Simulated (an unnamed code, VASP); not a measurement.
# Two plane-wave programs on Ti

```
Ti
1.0
     2.90000    0.00000    0.00000
    -1.45000    2.51147    0.00000
     0.00000    0.00000    4.60000
Ti
2
Cartesian
  0.0000 1.6743 1.1500
  1.4500 0.8372 3.4500
```

Alike in both runs: task relaxation of cell and atoms; functional PBEsol; dispersion D4; k mesh 18 × 18 × 10; occupations gaussian, width 0.1 eV; no spin polarisation.

|  | VASP | unnamed code |
| --- | --- | --- |
| version | VASP 6.6.1 | unnamed code |
| potentials or method | VASP PAW PBE potentials, release 64 (Ti_sv) | scalar-relativistic, plane waves, PAW |
| plane-wave cutoff (eV) | 500 | 420 |
| valence electrons in the cell | 24 | 24 |

|  | VASP | unnamed code | unnamed code less VASP |
| --- | --- | --- | --- |
| gap on the k mesh at the Fermi level, each at its own relaxed structure (eV) | none | none | - |
| relaxed volume (Å³/atom) | 16.52 | 16.56 | +0.045 |
| relaxed length of the cell vector where the two differ most in proportion (Å) | 2.888 | 2.891 | +0.0027 |

VASP's potentials were made for PBE, not for PBEsol, and the unnamed code warns of the same on its side. A gap of «none» marks a metal or a gap that the smearing closes.

How long it took:

|  | VASP | unnamed code |
| --- | --- | --- |
| wall time | not given | 11 s |
| run on | 1 core | 8 threads |
| processor | Intel Xeon 8259CL | Intel Xeon Platinum 8259CL (Skylake/Cascade Lake) |
| launch command | `mpirun -np 1 vasp_std > vasp.out` | `dft run input.yaml --threads 8 --pin off --max-ram 24576MiB --backend cpu --events-out ev --progress --plain --runs-dir out` |

Each time is that of a single run on a shared host, so it is rough. The unnamed code's time covers its whole relaxation, of 6 steps. The unnamed code was a development build. These times show the scale of the cost.
